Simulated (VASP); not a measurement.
# Si (P6/mmm) in VASP: elastic constants with PBE

Aim: the elastic constants of Si with PBE.

All numbers are computed with VASP 6.6.1; they aren't measurements. Logs are shortened: lines on timing, memory, paths and dates and some standing lists are left out, and cuts for length are marked.

### Step 1. The cell of the first run

Symmetry: P6/mmm, No. 191, hexagonal system. The conventional cell has a = 2.527 Å, b = 2.527 Å, c = 2.373 Å, α = 90.00°, β = 90.00°, γ = 120.00°. Within 3.1 Å of Si (site symmetry 6/mmm) lie 8 Si at 2.37 to 2.53 Å.

This isn't the form of Si at room conditions, which is diamond.

### Step 2. Elastic constants, PBE

File INCAR:

```
SYSTEM = Si
PREC = Accurate
ENCUT = 600
EDIFF = 1E-8
ISMEAR = 1
SIGMA = 0.1
LREAL = .False.
LASPH = .True.
NELM = 60
ALGO = Normal
ISIF = 3
LWAVE = .False.
LCHARG = .False.
GGA = PE
NBANDS = 8
IBRION = 6
NFREE = 2
POTIM = 0.015
NSW = 1
```

File KPOINTS:

```
Automatic mesh
0
Gamma
  20 20 18
  0 0 0
```

File POSCAR:

```
Si
1.0
    2.5270000000      0.0000000000      0.0000000000
   -1.2635000000      2.1884461954      0.0000000000
    0.0000000000      0.0000000000      2.3730000000
Si
1
Direct
    0.0000000000      0.0000000000      0.0000000000
```

Potentials or basis: VASP PAW PBE potentials, release 64 (Si).

Command:

```
$ cat potpaw_PBE.64/Si/POTCAR > POTCAR
$ mpirun -np 1 vasp_std > vasp.out
```

OUTCAR:

```text
SYSTEM = Si
   PREC = Accurate
   ENCUT = 600
   EDIFF = 1E-8
   ISMEAR = 1
   LREAL = .False.
   LASPH = .True.
   NELM = 60
   ISIF = 3
   GGA = PE
   IBRION = 6
   NFREE = 2
   POTIM = 0.015
   NSW = 1

 ion  position               nearest neighbor table
   1  0.000  0.000  0.000-

  LATTYP: Found a hexagonal cell.
 ALAT       =     2.5270000000
 C/A-ratio  =     0.9390581717

  Lattice vectors:

 A1 = (   2.5270000000,   0.0000000000,   0.0000000000)
 A2 = (  -1.2635000000,   2.1884461954,   0.0000000000)
 A3 = (   0.0000000000,   0.0000000000,   2.3730000000)

Analysis of symmetry for initial positions (statically):
=====================================================================
 Subroutine PRICEL returns:
 Original cell was already a primitive cell.

 Routine SETGRP: Setting up the symmetry group for a
 hexagonal supercell.

 Subroutine GETGRP returns: Found 24 space group operations
 (whereof 24 operations were pure point group operations)
 out of a pool of 24 trial point group operations.

The static configuration has the point symmetry D_6h.

Analysis of symmetry for dynamics (positions and initial velocities):
=====================================================================
 Subroutine PRICEL returns:
 Original cell was already a primitive cell.

 Routine SETGRP: Setting up the symmetry group for a
 hexagonal supercell.

 Subroutine GETGRP returns: Found 24 space group operations
 (whereof 24 operations were pure point group operations)
 out of a pool of 24 trial point group operations.

The dynamic configuration has the point symmetry D_6h.

 Subroutine INISYM returns: Found 24 space group operations
 (whereof 24 operations are pure point group operations),
 and found     1 'primitive' translations

----------------------------------------------------------------------------------------

                                     Primitive cell
[... 333 lines left out ...]
  band No.  band energies     occupation
      1      -3.9699      2.00000
      2      18.8015      0.00000
      3      20.1033      0.00000
      4      22.8022      0.00000
      5      22.8022      0.00000
      6      23.9100      0.00000
      7      23.9100      0.00000
      8      29.5237      0.00000
[... 243 lines left out ...]
 k-point    24 :       0.2500    0.1000    0.0000
  band No.  band energies     occupation
      1      -1.0410      2.00000
      2      10.4618      2.00000
      3      14.5785      0.00000
      4      21.7169      0.00000
      5      22.5499      0.00000
      6      26.3830      0.00000
      7      31.8025      0.00000
      8      32.3066      0.00000

 [... further k-points ...]

------------------------ aborting loop because EDIFF is reached ----------------------------------------

  FORCE on cell =-STRESS in cart. coord.  units (eV):
  Direction    XX          YY          ZZ          XY          YZ          ZX
  --------------------------------------------------------------------------------------
  -------------------------------------------------------------------------------------
  Total        1.6459346      1.6459346      1.7792796      0.0000000     -0.0000000      0.0000000
  in kB      200.9482847    200.9482847    217.2280620      0.0000000     -0.0000000      0.0000000
  external PRESSURE =     206.3748771 kB  Pullay stress =       0.0000000 kB
[... 16 lines left out ...]
  FREE ENERGIE OF THE ION-ELECTRON SYSTEM (eV)
  ---------------------------------------------------
  free  energy   TOTEN  =        -5.0081818908 eV

  energy  without entropy=       -5.0083156360  energy(sigma->0) =       -5.00822647

 INTERNAL STRAIN TENSORS FROM STRAINED CELLS
 ============================================

 INTERNAL STRAIN TENSOR FOR ION    1 for displacements in x,y,z  (eV/Angst):
          X           Y           Z          XY          YZ          ZX
  --------------------------------------------------------------------------------
  x    -0.00000     0.00000     0.00000     0.00000    -0.00000     0.00000
  y     0.00000     0.00000     0.00000     0.00000     0.00000     0.00000
  z     0.00000     0.00000     0.00000     0.00000     0.00000     0.00000

 INTERNAL STRAIN TENSORS FROM DISPLACED ATOMS
 ============================================

 INTERNAL STRAIN TENSOR FOR ION    1 for displacements in x,y,z  (eV/Angst):
          X           Y           Z          XY          YZ          ZX
  --------------------------------------------------------------------------------
  x     0.00000     0.00000     0.00000     0.00000     0.00000     0.00000
  y     0.00000     0.00000     0.00000     0.00000     0.00000     0.00000
  z     0.00000     0.00000     0.00000     0.00000     0.00000     0.00000

 Eigenvectors and eigenvalues of the dynamical matrix
 ----------------------------------------------------

   1 f/i=    0.000000 THz     0.000000 2PiTHz    0.000000 cm-1     0.000000 meV
             X         Y         Z           dx          dy          dz
      0.000000  0.000000  0.000000     1.000000    0.000002    0.000000

   2 f/i=    0.000000 THz     0.000000 2PiTHz    0.000000 cm-1     0.000000 meV
             X         Y         Z           dx          dy          dz
      0.000000  0.000000  0.000000    -0.000002    1.000000    0.000000

   3 f/i=    0.000000 THz     0.000000 2PiTHz    0.000000 cm-1     0.000000 meV
             X         Y         Z           dx          dy          dz
      0.000000  0.000000  0.000000     0.000000    0.000000    1.000000

--------------------------------------------------------------------------------------------------------

 ELASTIC MODULI CONTR FROM IONIC RELAXATION (kBar)
 Direction    XX          YY          ZZ          XY          YZ          ZX
 --------------------------------------------------------------------------------
 XX           0.0000      0.0000      0.0000      0.0000      0.0000      0.0000
 YY           0.0000      0.0000      0.0000      0.0000      0.0000      0.0000
 ZZ           0.0000      0.0000      0.0000      0.0000      0.0000      0.0000
 XY           0.0000      0.0000      0.0000      0.0000      0.0000      0.0000
 YZ           0.0000      0.0000      0.0000      0.0000      0.0000      0.0000
 ZX           0.0000      0.0000      0.0000      0.0000      0.0000      0.0000
 --------------------------------------------------------------------------------

 TOTAL ELASTIC MODULI (kBar)
 Direction    XX          YY          ZZ          XY          YZ          ZX
 --------------------------------------------------------------------------------
 XX        3021.9001   1258.8639    636.5293      0.0000      0.0000     -0.0000
 YY        1258.8639   3021.9001    636.5293      0.0000      0.0000      0.0000
 ZZ         636.5293    636.5293   4571.8346      0.0000     -0.0000      0.0000
 XY           0.0000      0.0000      0.0000    881.5181      0.0000      0.0000
 YZ           0.0000      0.0000     -0.0000     -0.0000    891.4960      0.0000
 ZX          -0.0000      0.0000      0.0000      0.0000      0.0000    891.4961
 --------------------------------------------------------------------------------
```

stdout:

```text
POSCAR found type information on POSCAR Si
 POSCAR found :  1 types and       1 ions
 scaLAPACK will be used
 LDA part: xc-table for (Slater+PW92), standard interpolation
 POSCAR, INCAR and KPOINTS ok, starting setup
 FFT: planning ... GRIDC
 FFT: planning ... GRID_SOFT
 FFT: planning ... GRID
 WAVECAR not read
 entering main loop
 Found     2 degrees of freedom:
 Adding 6 more for cell shape distortion
 Finite differences POTIM= 0.01500 DOF=   8
 bond charge predicted
 Finite differences progress:
 bond charge predicted
 Finite differences progress:
 bond charge predicted
 Finite differences progress:
 bond charge predicted
 Finite differences progress:
 bond charge predicted
 Finite differences progress:
 bond charge predicted
 Finite differences progress:
 bond charge predicted
 Finite differences progress:
 bond charge predicted
 Finite differences progress:
 bond charge predicted
 Finite differences progress:
 bond charge predicted
 Finite differences progress:
 bond charge predicted
 Finite differences progress:
 bond charge predicted
 Finite differences progress:
 bond charge predicted
 Finite differences progress:
 bond charge predicted
 Finite differences progress:
 bond charge predicted
 Finite differences progress:
 bond charge predicted
 Finite differences progress:
```

Run time: 23 min. Hardware: 1 thread of Intel Xeon 8259CL, shared host; peak memory 0.47 GiB.

Results:

- Voigt bulk modulus: 195 GPa

Elastic tensor in Voigt notation (GPa, in the Cartesian axes of the cell as first typed):
```
322 146  85   0   0   0
146 322  85   0   0   0
 85  85 479   0   0   0
  0   0   0  89   0   0
  0   0   0   0  89   0
  0   0   0   0   0  88
```

Clamped-ion elastic tensor (GPa):
```
322 146  85   0   0   0
146 322  85   0   0   0
 85  85 479   0   0   0
  0   0   0  89   0   0
  0   0   0   0  89   0
  0   0   0   0   0  88
```

Pressure term: the pressures along x, y and z are 20.1, 20.1 and 21.7 GPa, from OUTCAR's first "in kB" line. That line isn't among those quoted here. With IBRION = 6, VASP's tables follow a convention in which the nine constants of the upper-left block (C11, C12, …, C33) lack the cell's pressure, while stability, moduli and sound speeds follow from the slopes of stress against strain, which include it. So each of those nine had the mean of the pressures along its two axes added, and the others, such as C44, are unchanged. For a stress that isn't hydrostatic this is approximate, and the constants may still be off by about 1.6 GPa. That makes C11 322 GPa in place of 302, and the Voigt bulk modulus 195 GPa in place of 174. The table in the OUTCAR excerpt is as VASP printed it.

Caveat: the cell is under stress, which shifts elastic constants.
